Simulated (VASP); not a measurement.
# SiGe in VASP: single point with PBE+D3(BJ)

Aim: the single point of SiGe with PBE+D3(BJ).

Program: VASP 6.6.1. These are calculated values, not measurements. Logs are shortened: lines on timing, memory, paths and dates and some standing lists are left out, and cuts for length are marked.

## 1. The cell of the first run

The cell holds a slab with vacuum, 4 atoms: a = 3.921 Å, b = 3.921 Å, c = 18.676 Å, α = 90.00°, β = 90.00°, γ = 120.00°.

## 2. Single point, PBE+D3(BJ) (layers slid over each other)

INCAR

```
PREC = Accurate
ENCUT = 410
EDIFF = 1E-6
ISMEAR = 0
SIGMA = 0.1
LREAL = F
LASPH = T
NELM = 120
ALGO = Normal
ISIF = 2
LWAVE = F
LCHARG = F
LDIPOL = T
IDIPOL = 3
DIPOL = 0.5 0.5 0.398
GGA = PE
IVDW = 12
NBANDS = 26
GGA_COMPAT = F
NELMDL = -8
```

KPOINTS

```
Automatic mesh
0
Gamma
  9 9 1
```

POSCAR

```
SiGe
1.0
    3.9206516688      0.0000000000      0.0000000000
   -1.9603258344      3.3953839446      0.0000000000
    0.0000000000      0.0000000000     18.6760188852
Si Ge
2 2
Direct
    0.3333333333      0.6666666667      0.2724354411
    0.8888888889      0.1111111111      0.5555798026
    0.6666666667      0.3333333333      0.2409507094
    0.5555555556      0.4444444444      0.5240950709
```

Potentials or basis: VASP PAW PBE potentials, release 64 (Si, Ge_d).

Run with:

```sh
$ cat potpaw_PBE.64/Si/POTCAR potpaw_PBE.64/Ge_d/POTCAR > POTCAR
$ mpirun -np 1 vasp_std > vasp.out
```

OUTCAR:

```text
PREC = Accurate
   ENCUT = 410
   EDIFF = 1E-6
   ISMEAR = 0
   LREAL = F
   LASPH = T
   NELM = 120
   ISIF = 2
   GGA = PE
   IVDW = 12
   NELMDL = -8
 IVDW          = 12

 ion  position               nearest neighbor table
   1  0.333  0.667  0.272-   3 2.34   3 2.34   3 2.34
   2  0.889  0.111  0.556-   4 2.34   4 2.34   4 2.34
   3  0.667  0.333  0.241-   1 2.34   1 2.34   1 2.34
   4  0.556  0.444  0.524-   2 2.34   2 2.34   2 2.34

  LATTYP: Found a hexagonal cell.
 ALAT       =     3.9206516688
 C/A-ratio  =     4.7634986382

  Lattice vectors:

 A1 = (   3.9206516688,   0.0000000000,   0.0000000000)
 A2 = (  -1.9603258344,   3.3953839446,   0.0000000000)
 A3 = (   0.0000000000,   0.0000000000,  18.6760188852)

Analysis of symmetry for initial positions (statically):
=====================================================================
 Subroutine PRICEL returns:
 Original cell was already a primitive cell.

 Routine SETGRP: Setting up the symmetry group for a
 hexagonal supercell.

 Subroutine GETGRP returns: Found  2 space group operations
 (whereof  2 operations were pure point group operations)
 out of a pool of 24 trial point group operations.

The static configuration has the point symmetry C_1h.

Analysis of symmetry for dynamics (positions and initial velocities):
=====================================================================
 Subroutine PRICEL returns:
 Original cell was already a primitive cell.

 Routine SETGRP: Setting up the symmetry group for a
 hexagonal supercell.

 Subroutine GETGRP returns: Found  2 space group operations
 (whereof  2 operations were pure point group operations)
 out of a pool of 24 trial point group operations.

The dynamic configuration has the point symmetry C_1h.

 Subroutine INISYM returns: Found  2 space group operations
 (whereof  2 operations are pure point group operations),
 and found     1 'primitive' translations

----------------------------------------------------------------------------------------

                                     Primitive cell

  volume of cell :     248.6174

  direct lattice vectors                    reciprocal lattice vectors
     3.920651669  0.000000000  0.000000000     0.255059639  0.147258751  0.000000000
    -1.960325834  3.395383945  0.000000000     0.000000000  0.294517503  0.000000000
     0.000000000  0.000000000 18.676018885     0.000000000  0.000000000  0.053544602

  length of vectors
     3.920651669  3.920651669 18.676018885     0.294517503  0.294517503  0.053544602

  position of ions in fractional coordinates (direct lattice)
     0.333333333  0.666666667  0.272435441
     0.888888889  0.111111111  0.555579803
     0.666666667  0.333333333  0.240950709
     0.555555556  0.444444444  0.524095071

  ion indices of the primitive-cell ions
   primitive index   ion index
                 1           1
                 2           2
                 3           3
                 4           4

----------------------------------------------------------------------------------------

 KPOINTS: Automatic mesh

Automatic generation of k-mesh.
 Grid dimensions read from file:
 generate k-points for:    9    9    1

 Generating k-lattice:

  Cartesian coordinates                     Fractional coordinates (reciprocal lattice)
     0.028339960  0.016362083  0.000000000     0.111111111  0.000000000  0.000000000
     0.000000000  0.032724167  0.000000000     0.000000000  0.111111111  0.000000000
     0.000000000  0.000000000  0.053544602     0.000000000  0.000000000  1.000000000

  Length of vectors
     0.032724167  0.032724167  0.053544602

  Shift w.r.t. Gamma in fractional coordinates (k-lattice)
     0.000000000  0.000000000  0.000000000

 Subroutine IBZKPT returns following result:
 ===========================================

 Found     25 irreducible k-points:

 Following reciprocal coordinates:
            Coordinates               Weight
  0.000000  0.000000  0.000000      1.000000
  0.111111  0.000000  0.000000      4.000000
 -0.111111  0.111111  0.000000      2.000000
  0.222222 -0.000000  0.000000      4.000000
 -0.222222  0.222222  0.000000      2.000000
  0.333333  0.000000  0.000000      4.000000
[... 16 lines left out ...]
 -0.222222 -0.444444  0.000000      4.000000
  0.444444  0.333333  0.000000      4.000000
   k-points           NKPTS =     25   k-points in BZ     NKDIM =     25   number of bands    NBANDS=     26
   number of dos      NEDOS =    301   number of ions     NIONS =      4
   total plane-waves  NPLWV =  98784
   dimension x,y,z NGX =    28 NGY =   28 NGZ =  126
   dimension x,y,z NGXF=    56 NGYF=   56 NGZF=  252
   ions per type =               2   2
   NGX,Y,Z   is equivalent  to a cutoff of  11.87, 11.87, 11.22 a.u.
   NGXF,Y,Z  is equivalent  to a cutoff of  23.75, 23.75, 22.43 a.u.
 SYSTEM =  unknown system
   PREC   = accura    normal or accurate (medium, high low for compatibility)
   ISTART =      0    job   : 0-new  1-cont  2-samecut
   ICHARG =      2    charge: 1-file 2-atom 10-const
   ISPIN  =      1    spin polarized calculation?
   LNONCOLLINEAR =      F non collinear calculations
   LSORBIT =      F    spin-orbit coupling
   LASPH  =      T    aspherical Exc in radial PAW
   ENCUT  =  410.0 eV  30.13 Ry    5.49 a.u.   6.47  6.47 30.83*2*pi/ulx,y,z
   NELM   =    120;   NELMIN=  2; NELMDL= -8     # of ELM steps
   EDIFF  = 0.1E-05   stopping-criterion for ELM
   LREAL  =      F    real-space projection
   EDIFFG = 0.1E-04   stopping-criterion for IOM
   NSW    =      0    number of steps for IOM
   IBRION =     -1    ionic relax: 0-MD 1-quasi-New 2-CG
   NFREE  =      0    steps in history (QN), initial steepest desc. (CG)
   ISIF   =      2    stress and relaxation
   ISYM   =      2    0-nonsym 1-usesym 2-fastsym
   POTIM  = 0.5000    time-step for ionic-motion
   TEBEG  =    0.0;   TEEND  =   0.0 temperature during run
   PSTRESS=    0.0 pullay stress
   NELECT =      36.0000    total number of electrons
   NUPDOWN=      -1.0000    fix difference up-down
   EMIN   =  10.00;   EMAX   =-10.00  energy-range for DOS
   EFERMI =   0.00;   METHOD = LEGACY
   ISMEAR =     0;   SIGMA  =   0.10  broadening in eV -4-tet -1-fermi 0-gaus
   EFERMI_NEDOS =   21; number of points for ismear=-14 and -15
   IALGO  =     38    algorithm
   IMIX   =      4    mixing-type and parameters
     AMIX     =   0.40;   BMIX     =  1.00
     AMIX_MAG =   1.60;   BMIX_MAG =  1.00
  volume/ion in A,a.u.               =      62.15       419.44
  Fermi-wavevector in a.u.,A,eV,Ry     =   0.859670  1.624541 10.055151  0.739033
  Thomas-Fermi vector in A             =   1.977060
   LORBIT       =      0    0 simple, 1 ext, 2 COOP (PROOUT), +10 PAW based schemes
   GGA     = PE    functional components
   LHFCALC =     F    Hartree Fock is set to
   AEXX    =    0.0000 exact exchange contribution
   IVDW    =    12    specifies the selected vdW correction
   LEPSILON=     F    determine dielectric tensor
   LRPA    =     F    only Hartree local field effects (RPA)
 non-spin polarized calculation
 Gauss-broadening in eV      SIGMA  =   0.10
  energy-cutoff  :      410.00
  volume of cell :      248.62
 maximum number of plane-waves:      4741
 NGX is ok and might be reduce to    28
   NGX = 13   NGY = 13   NGZ = 61

 dipolmoment           0.000000      0.000000     -0.002468 electrons x Angstroem

 number of electron      36.0000017 magnetization

 dipolmoment           0.000000      0.000000      0.008851 electrons x Angstroem

 Free energy of the ion-electron system (eV)
  ---------------------------------------------------
  ext. energy  EPLUGINS =         0.00000000
  ---------------------------------------------------
  free energy    TOTEN  =       -17.54520825 eV

  energy without entropy =      -17.54272843  energy(sigma->0) =      -17.54396834

 E-fermi :  -1.1505     XC(G=0):  -4.4279

 val. band max:       -1.2003075325   @ k =   0.3333   0.3333   0.0000
 cond. band min:      -1.1002038578   @ k =   0.3333   0.3333   0.0000
 fundamental gap:      0.1001036747
 Fermi energy:        -1.1504993059

 k-point     1 :       0.0000    0.0000    0.0000
  band No.  band energies     occupation
      1     -25.5547      2.00000
      2     -25.5440      2.00000
      3     -25.5226      2.00000
      4     -25.5226      2.00000
      5     -25.5116      2.00000
      6     -25.5116      2.00000
[... 18 lines left out ...]
     25       2.3865      0.00000
     26       2.3894      0.00000

 k-point     2 :       0.1111    0.0000    0.0000
  band No.  band energies     occupation
      1     -25.5539      2.00000
      2     -25.5432      2.00000
      3     -25.5230      2.00000
      4     -25.5226      2.00000
      5     -25.5121      2.00000
      6     -25.5116      2.00000
[... 18 lines left out ...]
     25       2.8924      0.00000
     26       2.9112      0.00000

 k-point     3 :      -0.1111    0.1111    0.0000
  band No.  band energies     occupation
      1     -25.5539      2.00000
      2     -25.5432      2.00000
      3     -25.5231      2.00000
      4     -25.5226      2.00000
      5     -25.5121      2.00000
      6     -25.5116      2.00000
[... 18 lines left out ...]
     25       2.8933      0.00000
     26       2.9100      0.00000

 k-point     4 :       0.2222   -0.0000    0.0000
  band No.  band energies     occupation
      1     -25.5520      2.00000
      2     -25.5414      2.00000
      3     -25.5242      2.00000
      4     -25.5226      2.00000
      5     -25.5133      2.00000
      6     -25.5117      2.00000
[... 18 lines left out ...]
     25       3.9296      0.00000
     26       4.1297      0.00000
[... 496 lines left out ...]
      1     -25.5476      2.00000
      2     -25.5369      2.00000
      3     -25.5261      2.00000
      4     -25.5235      2.00000
      5     -25.5151      2.00000
      6     -25.5126      2.00000
[... 18 lines left out ...]
     25       4.5433      0.00000
     26       5.3910      0.00000

 k-point    23 :      -0.2222   -0.4444    0.0000
  band No.  band energies     occupation
      1     -25.5476      2.00000
      2     -25.5369      2.00000
      3     -25.5261      2.00000
      4     -25.5235      2.00000
      5     -25.5152      2.00000
      6     -25.5125      2.00000
[... 18 lines left out ...]
     25       4.5649      0.00000
     26       5.4030      0.00000

 k-point    24 :       0.4444    0.3333    0.0000
  band No.  band energies     occupation
      1     -25.5476      2.00000
      2     -25.5369      2.00000
      3     -25.5261      2.00000
      4     -25.5235      2.00000
      5     -25.5152      2.00000
      6     -25.5125      2.00000
[... 18 lines left out ...]
     25       4.5443      0.00000
     26       5.3932      0.00000

 [... further k-points ...]

------------------------ aborting loop because EDIFF is reached ----------------------------------------

 vacuum level on the upper side and lower side of the slab       (xc-potential included)        -0.085        -0.166

 Edisp (eV)   -0.80067

 E8    (eV) :    -0.3523

  FORCE on cell =-STRESS in cart. coord.  units (eV):
  Direction    XX          YY          ZZ          XY          YZ          ZX
  --------------------------------------------------------------------------------------
  -------------------------------------------------------------------------------------
  Total      -0.23850    -0.24441    -0.67017    -0.00512     0.00528    -0.00914
  in kB      -1.53695    -1.57507    -4.31879    -0.03301     0.03403    -0.05893
  external pressure =       -2.48 kB  Pullay stress =        0.00 kB

 VOLUME and BASIS-vectors are now :
 -----------------------------------------------------------------------------
  energy-cutoff  :      410.00
  volume of cell :      248.62
      direct lattice vectors                 reciprocal lattice vectors
     3.920651669  0.000000000  0.000000000     0.255059639  0.147258751  0.000000000
    -1.960325834  3.395383945  0.000000000     0.000000000  0.294517503  0.000000000
     0.000000000  0.000000000 18.676018885     0.000000000  0.000000000  0.053544602

 POSITION                                       TOTAL-FORCE (eV/Angst)
 -----------------------------------------------------------------------------------
     -0.00000      2.26359      5.08801         0.000747     -0.000431      0.066002
      3.26721      0.37726     10.37602         0.001027     -0.000593     -0.034328
      1.96033      1.13179      4.50000         0.002474     -0.001428      0.040539
      1.30688      1.50906      9.78801        -0.004248      0.002453     -0.072214
 -----------------------------------------------------------------------------------
    total drift:                               -0.002755      0.001590      0.000480

  FREE ENERGIE OF THE ION-ELECTRON SYSTEM (eV)
  ---------------------------------------------------
  free  energy   TOTEN  =       -18.3458745514 eV

  energy  without entropy=      -18.3433947333  energy(sigma->0) =      -18.34463464

 vacuum level on the upper side and lower side of the slab         3.340         3.278
```

Run time: 3.3 min. Hardware: 1 thread of Intel Xeon (Emerald Rapids), shared host; peak memory 0.36 GiB.

What came out:

| Item | Value |
| --- | --- |
| Free energy | -18.3459 eV |
| Largest force | 0.072 eV/Å |
| Band gap on the k mesh | 0.10 eV |
| Dispersion energy per atom | -0.200 eV |

Forces on the atoms (eV/Å):
```
Si   0.001  0.000  0.066
Si   0.001 -0.001 -0.034
Ge   0.002 -0.001  0.041
Ge  -0.004  0.002 -0.072
```

Caveat: the cell differs from its parent crystal (layers slid over each other); semilocal functionals underestimate gaps, and a narrow one can read as zero.
